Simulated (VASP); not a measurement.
# Fe (Pm-3m) in VASP: a series of runs, part 2 of 4

VASP 6.6.1. The steps go on from the part before.

## Step 3: Single point, revPBE

This run uses another cell than the first one, of 11.89 Å³/atom, 0.935 times its volume.

Contents of INCAR:

```
  PREC = Accurate
  ENCUT = 520
  EDIFF = 1E-6
  ISMEAR = -1
  SIGMA = 0.1
  LREAL = F
  LASPH = T
  NELM = 60
  ALGO = Normal
  ISIF = 2
  LWAVE = F
  LCHARG = F
  GGA = RE
  NBANDS = 10
```

Contents of KPOINTS:

```
Automatic mesh
0
Gamma
  22 22 22
```

Contents of POSCAR:

```
Fe
1.0
    2.2827131053      0.0000000000      0.0000000000
    0.0000000000      2.2827131053      0.0000000000
    0.0000000000      0.0000000000      2.2827131053
Fe
1
Direct
    0.0000000000      0.0000000000      0.0000000000
```

Potentials or basis: VASP PAW PBE potentials, release 64 (Fe).

Command:

```console
> cat potpaw_PBE.64/Fe/POTCAR > POTCAR
> mpirun -np 1 vasp_std > vasp.out
```

OUTCAR:

```text
PREC = Accurate
   ENCUT = 520
   EDIFF = 1E-6
   ISMEAR = -1
   LREAL = F
   LASPH = T
   NELM = 60
   ISIF = 2
   GGA = RE

 ion  position               nearest neighbor table
   1  0.000  0.000  0.000-

  LATTYP: Found a simple cubic cell.
 ALAT       =     2.2827131053

  Lattice vectors:

 A1 = (   2.2827131053,   0.0000000000,   0.0000000000)
 A2 = (   0.0000000000,   2.2827131053,   0.0000000000)
 A3 = (   0.0000000000,   0.0000000000,   2.2827131053)

Analysis of symmetry for initial positions (statically):
=====================================================================
 Subroutine PRICEL returns:
 Original cell was already a primitive cell.

 Routine SETGRP: Setting up the symmetry group for a
 simple cubic supercell.

 Subroutine GETGRP returns: Found 48 space group operations
 (whereof 48 operations were pure point group operations)
 out of a pool of 48 trial point group operations.

The static configuration has the point symmetry O_h .

Analysis of symmetry for dynamics (positions and initial velocities):
=====================================================================
 Subroutine PRICEL returns:
 Original cell was already a primitive cell.

 Routine SETGRP: Setting up the symmetry group for a
 simple cubic supercell.

 Subroutine GETGRP returns: Found 48 space group operations
 (whereof 48 operations were pure point group operations)
 out of a pool of 48 trial point group operations.

The dynamic configuration has the point symmetry O_h .

 Subroutine INISYM returns: Found 48 space group operations
 (whereof 48 operations are pure point group operations),
 and found     1 'primitive' translations

----------------------------------------------------------------------------------------

                                     Primitive cell

  volume of cell :      11.8947

  direct lattice vectors                    reciprocal lattice vectors
     2.282713105  0.000000000  0.000000000     0.438075200  0.000000000  0.000000000
     0.000000000  2.282713105  0.000000000     0.000000000  0.438075200  0.000000000
     0.000000000  0.000000000  2.282713105     0.000000000  0.000000000  0.438075200

  length of vectors
     2.282713105  2.282713105  2.282713105     0.438075200  0.438075200  0.438075200

  position of ions in fractional coordinates (direct lattice)
     0.000000000  0.000000000  0.000000000

  ion indices of the primitive-cell ions
   primitive index   ion index
                 1           1

----------------------------------------------------------------------------------------

 KPOINTS: Automatic mesh

Automatic generation of k-mesh.
 Grid dimensions read from file:
 generate k-points for:   22   22   22

 Generating k-lattice:

  Cartesian coordinates                     Fractional coordinates (reciprocal lattice)
     0.019912509  0.000000000  0.000000000     0.045454545  0.000000000  0.000000000
     0.000000000  0.019912509  0.000000000     0.000000000  0.045454545  0.000000000
     0.000000000  0.000000000  0.019912509     0.000000000  0.000000000  0.045454545

  Length of vectors
     0.019912509  0.019912509  0.019912509

  Shift w.r.t. Gamma in fractional coordinates (k-lattice)
     0.000000000  0.000000000  0.000000000

 Subroutine IBZKPT returns following result:
 ===========================================

 Found    364 irreducible k-points:

 Following reciprocal coordinates:
            Coordinates               Weight
  0.000000  0.000000  0.000000      1.000000
  0.045455  0.000000  0.000000      6.000000
  0.090909  0.000000  0.000000      6.000000
  0.136364  0.000000  0.000000      6.000000
  0.181818  0.000000  0.000000      6.000000
  0.227273  0.000000  0.000000      6.000000
[... 16 lines left out ...]
  0.500000  0.045455  0.000000     12.000000
  0.090909  0.090909  0.000000     12.000000
 [... further k-points ...]
   k-points           NKPTS =    364   k-points in BZ     NKDIM =    364   number of bands    NBANDS=     10
   number of dos      NEDOS =    301   number of ions     NIONS =      1
   total plane-waves  NPLWV =   5832
   dimension x,y,z NGX =    18 NGY =   18 NGZ =   18
   dimension x,y,z NGXF=    36 NGYF=   36 NGZF=   36
   ions per type =               1
   NGX,Y,Z   is equivalent  to a cutoff of  13.11, 13.11, 13.11 a.u.
   NGXF,Y,Z  is equivalent  to a cutoff of  26.22, 26.22, 26.22 a.u.
 SYSTEM =  unknown system
   PREC   = accura    normal or accurate (medium, high low for compatibility)
   ISTART =      0    job   : 0-new  1-cont  2-samecut
   ICHARG =      2    charge: 1-file 2-atom 10-const
   ISPIN  =      1    spin polarized calculation?
   LNONCOLLINEAR =      F non collinear calculations
   LSORBIT =      F    spin-orbit coupling
   LASPH  =      T    aspherical Exc in radial PAW
   ENCUT  =  520.0 eV  38.22 Ry    6.18 a.u.   4.24  4.24  4.24*2*pi/ulx,y,z
   NELM   =     60;   NELMIN=  2; NELMDL= -5     # of ELM steps
   EDIFF  = 0.1E-05   stopping-criterion for ELM
   LREAL  =      F    real-space projection
   EDIFFG = 0.1E-04   stopping-criterion for IOM
   NSW    =      0    number of steps for IOM
   IBRION =     -1    ionic relax: 0-MD 1-quasi-New 2-CG
   NFREE  =      0    steps in history (QN), initial steepest desc. (CG)
   ISIF   =      2    stress and relaxation
   ISYM   =      2    0-nonsym 1-usesym 2-fastsym
   POTIM  = 0.5000    time-step for ionic-motion
   TEBEG  =    0.0;   TEEND  =   0.0 temperature during run
   PSTRESS=    0.0 pullay stress
   NELECT =       8.0000    total number of electrons
   NUPDOWN=      -1.0000    fix difference up-down
   EMIN   =  10.00;   EMAX   =-10.00  energy-range for DOS
   EFERMI =   0.00;   METHOD = LEGACY
   ISMEAR =    -1;   SIGMA  =   0.10  broadening in eV -4-tet -1-fermi 0-gaus
   EFERMI_NEDOS =   21; number of points for ismear=-14 and -15
   IALGO  =     38    algorithm
   IMIX   =      4    mixing-type and parameters
     AMIX     =   0.40;   BMIX     =  1.00
     AMIX_MAG =   1.60;   BMIX_MAG =  1.00
  volume/ion in A,a.u.               =      11.89        80.27
  Fermi-wavevector in a.u.,A,eV,Ry     =   1.434345  2.710518 27.991869  2.057344
  Thomas-Fermi vector in A             =   2.553763
   LORBIT       =      0    0 simple, 1 ext, 2 COOP (PROOUT), +10 PAW based schemes
   GGA     = RE    functional components
   LHFCALC =     F    Hartree Fock is set to
   AEXX    =    0.0000 exact exchange contribution
   IVDW    =     0    specifies the selected vdW correction
   LEPSILON=     F    determine dielectric tensor
   LRPA    =     F    only Hartree local field effects (RPA)
 non-spin polarized calculation
  energy-cutoff  :      520.00
  volume of cell :       11.89
 maximum number of plane-waves:       341
 NGX is ok and might be reduce to    18
   NGX =  9   NGY =  9   NGZ =  9

 number of electron       7.9999994 magnetization

 Free energy of the ion-electron system (eV)
  ---------------------------------------------------
  ext. energy  EPLUGINS =         0.00000000
  ---------------------------------------------------
  free energy    TOTEN  =        -6.76152729 eV

  energy without entropy =       -6.68177461  energy(sigma->0) =       -6.72165095

 E-fermi :   5.6802     XC(G=0): -12.7268

 val. band max:        5.6796799931   @ k =   0.4545   0.0455   0.0455
 cond. band min:       5.6819080911   @ k =   0.3636   0.2727   0.2727
 fundamental gap:      0.0022280980
 Fermi energy:         5.6801539448

 k-point     1 :       0.0000    0.0000    0.0000
  band No.  band energies     occupation
      1      -2.4861      2.00000
      2       2.0022      2.00000
      3       2.0022      2.00000
      4       6.6248      0.00016
      5       6.6248      0.00016
      6       6.6248      0.00016
      7      26.1564      0.00000
      8      26.1564      0.00000
      9      26.1564      0.00000
     10      30.1405      0.00000

 k-point     2 :       0.0455    0.0000    0.0000
  band No.  band energies     occupation
      1      -2.4200      2.00000
      2       2.0142      2.00000
      3       2.0411      2.00000
      4       6.5900      0.00022
      5       6.5900      0.00022
      6       6.6275      0.00015
      7      25.2624      0.00000
      8      26.2502      0.00000
      9      26.2502      0.00000
     10      30.1323      0.00000
[... 274 lines left out ...]
 k-point    24 :       0.0909    0.0909    0.0000
  band No.  band energies     occupation
      1      -1.9652      2.00000
      2       2.1483      2.00000
      3       2.2594      2.00000
      4       6.3507      0.00244
      5       6.4781      0.00068
      6       6.5255      0.00043
      7      23.5290      0.00000
      8      24.1069      0.00000
      9      26.8949      0.00000
     10      30.8685      0.00000

 [... further k-points ...]
[... 5 lines left out ...]
  --------------------------------------------------------------------------------------
  -------------------------------------------------------------------------------------
  Total       -0.0602535     -0.0602535     -0.0602535      0.0000000     -0.0000000     -0.0000000
  in kB       -8.1159434     -8.1159434     -8.1159434      0.0000000     -0.0000000     -0.0000000
  external PRESSURE =      -8.1159434 kB  Pullay stress =       0.0000000 kB

 VOLUME and BASIS-vectors are now :
 -----------------------------------------------------------------------------
  energy-cutoff  :      520.00
  volume of cell :       11.89
      direct lattice vectors                 reciprocal lattice vectors
     2.282713105  0.000000000  0.000000000     0.438075200  0.000000000  0.000000000
     0.000000000  2.282713105  0.000000000     0.000000000  0.438075200  0.000000000
     0.000000000  0.000000000  2.282713105     0.000000000  0.000000000  0.438075200

 POSITION                                       TOTAL-FORCE (eV/Angst)
 -----------------------------------------------------------------------------------
      0.00000      0.00000      0.00000         0.000000      0.000000      0.000000
 -----------------------------------------------------------------------------------
    total drift:                                0.000000      0.000000      0.000000

  FREE ENERGIE OF THE ION-ELECTRON SYSTEM (eV)
  ---------------------------------------------------
  free  energy   TOTEN  =        -6.7615272899 eV

  energy  without entropy=       -6.6817746122  energy(sigma->0) =       -6.72165095
```

stdout:

```text
POSCAR found type information on POSCAR Fe
 POSCAR found :  1 types and       1 ions
 scaLAPACK will be used
 -----------------------------------------------------------------------------
|                                                                             |
|                                                                             |
|     You enforced a specific xc type in the INCAR file but a different       |
|     I HOPE YOU KNOW WHAT YOU ARE DOING!                                     |
|                                                                             |
 -----------------------------------------------------------------------------

 LDA part: xc-table for (Slater+PW92), standard interpolation
 POSCAR, INCAR and KPOINTS ok, starting setup
 FFT: planning ... GRIDC
 FFT: planning ... GRID_SOFT
 FFT: planning ... GRID
 WAVECAR not read
 entering main loop
```

It took 19 s on 1 thread of Intel Xeon Platinum 8488C (Sapphire Rapids), shared host; peak memory 0.15 GiB.

Results:

| Item | Value |
| --- | --- |
| Free energy | -6.7615 eV |
| Pressure | -0.8 GPa |
| Band gap on the k mesh | zero (band 4 reaches 7.75 eV, above the bottom of band 5 at 5.07 eV) |

Levels at points of the mesh, in eV from the Fermi level:
```csv
k point,band 1,band 2,band 3,band 4,band 5,band 6,band 7,band 8
"(0.00, 0.00, 0.00)",-8.17,-3.68,-3.68,0.94,0.94,0.94,20.48,20.48
"(0.50, 0.00, 0.00)",-3.80,-3.06,-1.18,-0.59,-0.59,1.08,5.62,23.84
"(0.50, 0.50, 0.00)",-4.70,-2.49,-0.27,-0.27,1.98,5.76,5.76,12.18
"(0.50, 0.50, 0.50)",-3.35,-3.35,-3.35,2.07,2.07,12.82,13.42,13.42
```

Caveat: the PAW data sets were made with another functional, which shifts forces and pressure a little; the run has no spin polarisation.

## Step 4: Single point, revPBE, collinear spin, ferromagnetic start

This run uses another cell than the first one, of 13.68 Å³/atom, 1.075 times its volume.

Contents of INCAR:

```
ALGO = Normal ; EDIFF = 1E-6
ENCUT = 520 ; GGA = RE
ISIF = 2 ; ISMEAR = -1
ISPIN = 2 ; LASPH = True
LCHARG = True ; LELF = True
LMAXMIX = 4 ; LORBIT = 11
LREAL = False ; LVHAR = True
LWAVE = False ; MAGMOM = 2.5
NBANDS = 14 ; NELM = 150
PREC = Accurate ; SIGMA = 0.05
```

Contents of KPOINTS:

```
k-points
0
Gamma
  13 13 13
```

Contents of POSCAR:

```
Fe
1.0
    2.3914632608      0.0000000000      0.0000000000
    0.0000000000      2.3914632608      0.0000000000
    0.0000000000      0.0000000000      2.3914632608
Fe
1
Direct
    0.0000000000      0.0000000000      0.0000000000
```

Command:

```console
> cat potpaw_PBE.64/Fe/POTCAR > POTCAR
> mpirun -np 1 vasp_std > vasp.out
```

Wall time 20 s (1 thread of Intel Xeon Platinum 8259CL at 2.50GHz (Skylake/Cascade Lake), shared host); peak memory 0.14 GiB.

The run converged. Its results:

* Free energy: -7.1367 eV
* Pressure: -0.3 GPa
* Net moment: 2.47 μB per cell
* Site moments: Fe +2.46 μB
* Valence electrons inside the program's atomic spheres: Fe 7.12

Levels at points of the mesh, in eV from the Fermi level:
Spin up:
```tsv
k point	band 3	band 4	band 5	band 6	band 7	band 8
(0.00, 0.00, 0.00)	-3.86	-0.70	-0.70	-0.70	18.34	18.34
```
Spin down:
| k point | band 1 | band 2 | band 3 | band 4 | band 5 | band 6 |
| --- | --- | --- | --- | --- | --- | --- |
| (0.00, 0.00, 0.00) | -7.40 | -2.26 | -2.26 | 2.46 | 2.46 | 2.47 |

Caveat: the PAW data sets were made with another functional, which shifts forces and pressure a little.

[end of part 2 of 4]
